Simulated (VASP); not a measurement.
# WS2 (Fm-3m) in VASP: further runs

The runs below take WS2 through single point, with r2SCAN, PBE.

All numbers are computed with VASP 6.6.1; they aren't measurements. Logs are shortened: lines on timing, memory, paths and dates and some standing lists are left out, and cuts for length are marked.

**1. The cell of the first run**

It takes space group Fm-3m (No. 225, cubic). Conventional cell: a = 5.862 Å, b = 5.862 Å, c = 5.862 Å, α = 90.00°, β = 90.00°, γ = 90.00°. W (site symmetry m-3m) has 8 S at 2.54 Å within 3.3 Å. S (site symmetry -43m) has 4 W at 2.54 Å and 6 S at 2.93 Å within 3.3 Å.

**2. Single point, r2SCAN**

File POSCAR:

```
WS2
1.0
    0.0000000000      2.9311595465      2.9311595465
    2.9311595465      0.0000000000      2.9311595465
    2.9311595465      2.9311595465      0.0000000000
W S
1 2
Direct
    0.0000000000      0.0000000000      0.0000000000
    0.2500000000      0.2500000000      0.2500000000
    0.7500000000      0.7500000000      0.7500000000
```

File INCAR.step1:

```
ALGO = Normal
EDIFF = 1E-5
ENCUT = 550
GGA = PE
GGA_COMPAT = False
ISMEAR = -1
LASPH = True
LCHARG = False
LREAL = False
LWAVE = True
NBANDS = 20
NELM = 120
PREC = Accurate
SIGMA = 0.02
```

File INCAR.step2:

```
ALGO = Normal
EDIFF = 1E-6
ENCUT = 550
GGA_COMPAT = False
ISIF = 2
ISMEAR = -1
ISTART = 1
LASPH = True
LCHARG = False
LMIXTAU = True
LREAL = False
LWAVE = False
METAGGA = R2SCAN
NBANDS = 20
NELM = 120
PREC = Accurate
SIGMA = 0.02
```

File KPOINTS:

```
k-points
0
Gamma
  6 6 6
```

Potentials or basis: VASP PAW PBE potentials, release 64 (W_sv, S).

Started as:

```
$ cat potpaw_PBE.64/W_sv/POTCAR potpaw_PBE.64/S/POTCAR > POTCAR
$ cp INCAR.step1 INCAR
$ mpirun -np 1 vasp_std > vasp.out
$ cp INCAR.step2 INCAR
$ mpirun -np 1 vasp_std > vasp.out
```

OUTCAR:

```text
EDIFF = 1E-6
   ENCUT = 550
   ISIF = 2
   ISMEAR = -1
   ISTART = 1
   LASPH = True
   LREAL = False
   METAGGA = R2SCAN
   NELM = 120
   PREC = Accurate

 ion  position               nearest neighbor table
   1  0.000  0.000  0.000-   3 2.54   3 2.54   3 2.54   2 2.54   3 2.54   2 2.54   2 2.54   2 2.54

   2  0.250  0.250  0.250-   1 2.54   1 2.54   1 2.54   1 2.54
   3  0.750  0.750  0.750-   1 2.54   1 2.54   1 2.54   1 2.54

  LATTYP: Found a face centered cubic cell.
 ALAT       =     5.8623190930

  Lattice vectors:

 A1 = (   0.0000000000,   2.9311595465,   2.9311595465)
 A2 = (   2.9311595465,   0.0000000000,   2.9311595465)
 A3 = (   2.9311595465,   2.9311595465,   0.0000000000)

Analysis of symmetry for initial positions (statically):
=====================================================================
 Subroutine PRICEL returns:
 Original cell was already a primitive cell.

 Routine SETGRP: Setting up the symmetry group for a
 face centered cubic supercell.

 Subroutine GETGRP returns: Found 48 space group operations
 (whereof 48 operations were pure point group operations)
 out of a pool of 48 trial point group operations.

The static configuration has the point symmetry O_h .

Analysis of symmetry for dynamics (positions and initial velocities):
=====================================================================
 Subroutine PRICEL returns:
 Original cell was already a primitive cell.

 Routine SETGRP: Setting up the symmetry group for a
 face centered cubic supercell.

 Subroutine GETGRP returns: Found 48 space group operations
 (whereof 48 operations were pure point group operations)
 out of a pool of 48 trial point group operations.

The dynamic configuration has the point symmetry O_h .

 Subroutine INISYM returns: Found 48 space group operations
 (whereof 48 operations are pure point group operations),
 and found     1 'primitive' translations

----------------------------------------------------------------------------------------

                                     Primitive cell

  volume of cell :      50.3673

  direct lattice vectors                    reciprocal lattice vectors
     0.000000000  2.931159546  2.931159546    -0.170580957  0.170580957  0.170580957
     2.931159546  0.000000000  2.931159546     0.170580957 -0.170580957  0.170580957
     2.931159546  2.931159546  0.000000000     0.170580957  0.170580957 -0.170580957

  length of vectors
     4.145285584  4.145285584  4.145285584     0.295454884  0.295454884  0.295454884

  position of ions in fractional coordinates (direct lattice)
     0.000000000  0.000000000  0.000000000
     0.250000000  0.250000000  0.250000000
     0.750000000  0.750000000  0.750000000

  ion indices of the primitive-cell ions
   primitive index   ion index
                 1           1
                 2           2
                 3           3

----------------------------------------------------------------------------------------

 KPOINTS: k-points

Automatic generation of k-mesh.
 Grid dimensions read from file:
 generate k-points for:    6    6    6

 Generating k-lattice:

  Cartesian coordinates                     Fractional coordinates (reciprocal lattice)
    -0.028430159  0.028430159  0.028430159     0.166666667  0.000000000  0.000000000
     0.028430159 -0.028430159  0.028430159     0.000000000  0.166666667  0.000000000
     0.028430159  0.028430159 -0.028430159     0.000000000  0.000000000  0.166666667

  Length of vectors
     0.049242481  0.049242481  0.049242481

  Shift w.r.t. Gamma in fractional coordinates (k-lattice)
     0.000000000  0.000000000  0.000000000

 Subroutine IBZKPT returns following result:
 ===========================================

 Found     16 irreducible k-points:

 Following reciprocal coordinates:
            Coordinates               Weight
  0.000000  0.000000  0.000000      1.000000
  0.166667  0.000000  0.000000      8.000000
  0.333333  0.000000  0.000000      8.000000
  0.500000  0.000000  0.000000      4.000000
  0.166667  0.166667  0.000000      6.000000
  0.333333  0.166667  0.000000     24.000000
[... 8 lines left out ...]
 -0.333333  0.333333  0.166667     24.000000
 -0.333333  0.500000  0.166667     12.000000
   k-points           NKPTS =     16   k-points in BZ     NKDIM =     16   number of bands    NBANDS=     20
   number of dos      NEDOS =    301   number of ions     NIONS =      3
   total plane-waves  NPLWV =  32768
   dimension x,y,z NGX =    32 NGY =   32 NGZ =   32
   dimension x,y,z NGXF=    64 NGYF=   64 NGZF=   64
   ions per type =               1   2
   NGX,Y,Z   is equivalent  to a cutoff of  12.83, 12.83, 12.83 a.u.
   NGXF,Y,Z  is equivalent  to a cutoff of  25.67, 25.67, 25.67 a.u.
 SYSTEM =  unknown system
   PREC   = accura    normal or accurate (medium, high low for compatibility)
   ISTART =      1    job   : 0-new  1-cont  2-samecut
   ICHARG =      0    charge: 1-file 2-atom 10-const
   ISPIN  =      1    spin polarized calculation?
   LNONCOLLINEAR =      F non collinear calculations
   LSORBIT =      F    spin-orbit coupling
   LASPH  =      T    aspherical Exc in radial PAW
   ENCUT  =  550.0 eV  40.42 Ry    6.36 a.u.   7.93  7.93  7.93*2*pi/ulx,y,z
   NELM   =    120;   NELMIN=  2; NELMDL=  0     # of ELM steps
   EDIFF  = 0.1E-05   stopping-criterion for ELM
   LREAL  =      F    real-space projection
   EDIFFG = 0.1E-04   stopping-criterion for IOM
   NSW    =      0    number of steps for IOM
   IBRION =     -1    ionic relax: 0-MD 1-quasi-New 2-CG
   NFREE  =      0    steps in history (QN), initial steepest desc. (CG)
   ISIF   =      2    stress and relaxation
   ISYM   =      2    0-nonsym 1-usesym 2-fastsym
   POTIM  = 0.5000    time-step for ionic-motion
   TEBEG  =    0.0;   TEEND  =   0.0 temperature during run
   PSTRESS=    0.0 pullay stress
   NELECT =      26.0000    total number of electrons
   NUPDOWN=      -1.0000    fix difference up-down
   EMIN   =  10.00;   EMAX   =-10.00  energy-range for DOS
   EFERMI =   0.00;   METHOD = LEGACY
   ISMEAR =    -1;   SIGMA  =   0.02  broadening in eV -4-tet -1-fermi 0-gaus
   EFERMI_NEDOS =   21; number of points for ismear=-14 and -15
   IALGO  =     38    algorithm
   IMIX   =      4    mixing-type and parameters
     AMIX     =   0.40;   BMIX     =  1.00
     AMIX_MAG =   1.60;   BMIX_MAG =  1.00
  volume/ion in A,a.u.               =      16.79       113.30
  Fermi-wavevector in a.u.,A,eV,Ry     =   1.313257  2.481696 23.465216  1.724645
  Thomas-Fermi vector in A             =   2.443593
   LORBIT       =      0    0 simple, 1 ext, 2 COOP (PROOUT), +10 PAW based schemes
   METAGGA = R2SCAN    functional components
   LHFCALC =     F    Hartree Fock is set to
   AEXX    =    0.0000 exact exchange contribution
   IVDW    =     0    specifies the selected vdW correction
   LEPSILON=     F    determine dielectric tensor
   LRPA    =     F    only Hartree local field effects (RPA)
 non-spin polarized calculation
  energy-cutoff  :      550.00
  volume of cell :       50.37
 maximum number of plane-waves:      1492
   NGX = 15   NGY = 15   NGZ = 15

 number of electron      25.9999998 magnetization

 Free energy of the ion-electron system (eV)
  ---------------------------------------------------
  ext. energy  EPLUGINS =         0.00000000
  ---------------------------------------------------
  free energy    TOTEN  =       -67.31940391 eV

  energy without entropy =      -67.31191799  energy(sigma->0) =      -67.31566095

 E-fermi :   8.2508     XC(G=0): -12.1329

 val. band max:        8.2497670475   @ k =   0.5000   0.1667   0.0000
 cond. band min:       8.2932712569   @ k =   0.1667   0.1667   0.0000
 fundamental gap:      0.0435042094
 Fermi energy:         8.2508035612

 k-point     1 :       0.0000    0.0000    0.0000
  band No.  band energies     occupation
      1     -68.0906      2.00000
      2     -31.6395      2.00000
      3     -31.6395      2.00000
      4     -31.6395      2.00000
      5      -8.4506      2.00000
      6      -3.3684      2.00000
[... 12 lines left out ...]
     19      13.3650      0.00000
     20      13.3650      0.00000

 k-point     2 :       0.1667    0.0000    0.0000
  band No.  band energies     occupation
      1     -68.0905      2.00000
      2     -31.6476      2.00000
      3     -31.6408      2.00000
      4     -31.6408      2.00000
      5      -8.1410      2.00000
      6      -3.9945      2.00000
[... 12 lines left out ...]
     19      14.7007      0.00000
     20      14.8547      0.00000

 k-point     3 :       0.3333    0.0000    0.0000
  band No.  band energies     occupation
      1     -68.0902      2.00000
      2     -31.6637      2.00000
      3     -31.6432      2.00000
      4     -31.6432      2.00000
      5      -7.3326      2.00000
      6      -5.0676      2.00000
[... 12 lines left out ...]
     19      16.5395      0.00000
     20      16.5395      0.00000

 k-point     4 :       0.5000    0.0000    0.0000
  band No.  band energies     occupation
      1     -68.0901      2.00000
      2     -31.6717      2.00000
      3     -31.6444      2.00000
      4     -31.6444      2.00000
      5      -6.5638      2.00000
      6      -5.8557      2.00000
[... 12 lines left out ...]
     19      16.4829      0.00000
     20      17.8596      0.00000

 k-point     5 :       0.1667    0.1667    0.0000
  band No.  band energies     occupation
      1     -68.0904      2.00000
      2     -31.6479      2.00000
      3     -31.6424      2.00000
      4     -31.6424      2.00000
      5      -8.0374      2.00000
      6      -4.1267      2.00000
[... 12 lines left out ...]
     19      15.5171      0.00000
     20      16.1910      0.00000
[... 169 lines left out ...]
      6      -5.4855      2.00000
[... 12 lines left out ...]
     19      15.5945      0.00000
     20      17.3911      0.00000

 k-point    14 :       0.5000    0.3333    0.1667
  band No.  band energies     occupation
      1     -68.0900      2.00000
      2     -31.6643      2.00000
      3     -31.6528      2.00000
      4     -31.6468      2.00000
      5      -6.7247      2.00000
      6      -5.3997      2.00000
[... 12 lines left out ...]
     19      16.1007      0.00000
     20      18.1531      0.00000

 k-point    15 :      -0.3333    0.3333    0.1667
  band No.  band energies     occupation
      1     -68.0900      2.00000
      2     -31.6651      2.00000
      3     -31.6574      2.00000
      4     -31.6485      2.00000
      5      -6.0862      2.00000
      6      -5.8884      2.00000
[... 12 lines left out ...]
     19      15.6890      0.00000
     20      18.2929      0.00000

 k-point    16 :      -0.3333    0.5000    0.1667
  band No.  band energies     occupation
      1     -68.0900      2.00000
      2     -31.6672      2.00000
      3     -31.6563      2.00000
      4     -31.6509      2.00000
      5      -6.0768      2.00000
      6      -5.7044      2.00000
[... 12 lines left out ...]
     19      16.1677      0.00000
     20      16.7449      0.00000

------------------------ aborting loop because EDIFF is reached ----------------------------------------

  FORCE on cell =-STRESS in cart. coord.  units (eV):
  Direction    XX          YY          ZZ          XY          YZ          ZX
  --------------------------------------------------------------------------------------
  -------------------------------------------------------------------------------------
  Total       -0.1002564     -0.1002564     -0.1002564     -0.0000000      0.0000000      0.0000000
  in kB       -3.1891468     -3.1891468     -3.1891468     -0.0000000      0.0000000      0.0000000
  external PRESSURE =      -3.1891468 kB  Pullay stress =       0.0000000 kB

 VOLUME and BASIS-vectors are now :
 -----------------------------------------------------------------------------
  energy-cutoff  :      550.00
  volume of cell :       50.37
      direct lattice vectors                 reciprocal lattice vectors
     0.000000000  2.931159546  2.931159546    -0.170580957  0.170580957  0.170580957
     2.931159546  0.000000000  2.931159546     0.170580957 -0.170580957  0.170580957
     2.931159546  2.931159546  0.000000000     0.170580957  0.170580957 -0.170580957

 POSITION                                       TOTAL-FORCE (eV/Angst)
 -----------------------------------------------------------------------------------
      0.00000      0.00000      0.00000        -0.000000     -0.000000     -0.000000
      1.46558      1.46558      1.46558         0.000000      0.000000      0.000000
      4.39674      4.39674      4.39674         0.000000      0.000000      0.000000
 -----------------------------------------------------------------------------------
    total drift:                                0.000000     -0.000000      0.000000

  FREE ENERGIE OF THE ION-ELECTRON SYSTEM (eV)
  ---------------------------------------------------
  free  energy   TOTEN  =       -67.3194039067 eV

  energy  without entropy=      -67.3119179850  energy(sigma->0) =      -67.31566095
```

Run time: 64 s. Hardware: 1 thread of Intel Xeon 8481C, shared host; peak memory 0.19 GiB.

Results:

| Property | Result |
| --- | --- |
| Free energy | -67.3194 eV |
| Pressure | -0.3 GPa |
| Band gap on the k mesh | zero (bands 13 and 14 overlap by 1.29 eV) |

Caveat: the structure was generated, so it needn't be the stable form of WS2; the PAW data sets were made with another functional, which shifts forces and pressure a little; spin-orbit coupling is left out, which moves the levels of the heavy elements.

**3. Single point, PBE**

File INCAR:

```
PREC = Accurate ; ENCUT = 500
EDIFF = 1E-6 ; ISMEAR = -1
SIGMA = 0.02 ; LREAL = F
LASPH = T ; NELM = 120
ALGO = Normal ; ISIF = 2
LWAVE = F ; LCHARG = F
GGA = PE ; NBANDS = 20
GGA_COMPAT = F
```

File KPOINTS:

```
Automatic mesh
0
Gamma
  6 6 6
```

POSCAR is that of step 2.

Potentials or basis: VASP PAW PBE potentials, release 64 (W_sv, S).

Started as:

```
$ cat potpaw_PBE.64/W_sv/POTCAR potpaw_PBE.64/S/POTCAR > POTCAR
$ mpirun -np 1 vasp_std > vasp.out
```

Wall time 16 s (1 thread of Intel Xeon (Emerald Rapids), shared host); peak memory 0.17 GiB.

The run converged. Its results:

```
Free energy            : -21.1178 eV
Pressure               : 0.8 GPa
Band gap on the k mesh : zero (bands 13 and 14 overlap by 1.18 eV)
```

Levels at points of the mesh, in eV from the Fermi level:
| k point | band 10 | band 11 | band 12 | band 13 | band 14 | band 15 | band 16 | band 17 |
| --- | --- | --- | --- | --- | --- | --- | --- | --- |
| (0.00, 0.00, 0.00) | -1.06 | -1.06 | -0.83 | -0.83 | -0.83 | 4.62 | 4.62 | 4.62 |
| (0.50, 0.00, 0.00) | -3.35 | -3.32 | -3.32 | -0.45 | -0.45 | 1.94 | 4.55 | 4.55 |
| (0.50, 0.50, 0.00) | -2.75 | -2.75 | -1.29 | 0.23 | 0.67 | 2.14 | 3.65 | 3.65 |

Caveat: the structure was generated, so it needn't be the stable form of WS2; spin-orbit coupling is left out, which moves the levels of the heavy elements.

The gap in the log of VASP goes by the Fermi energy; the results here count the filled bands.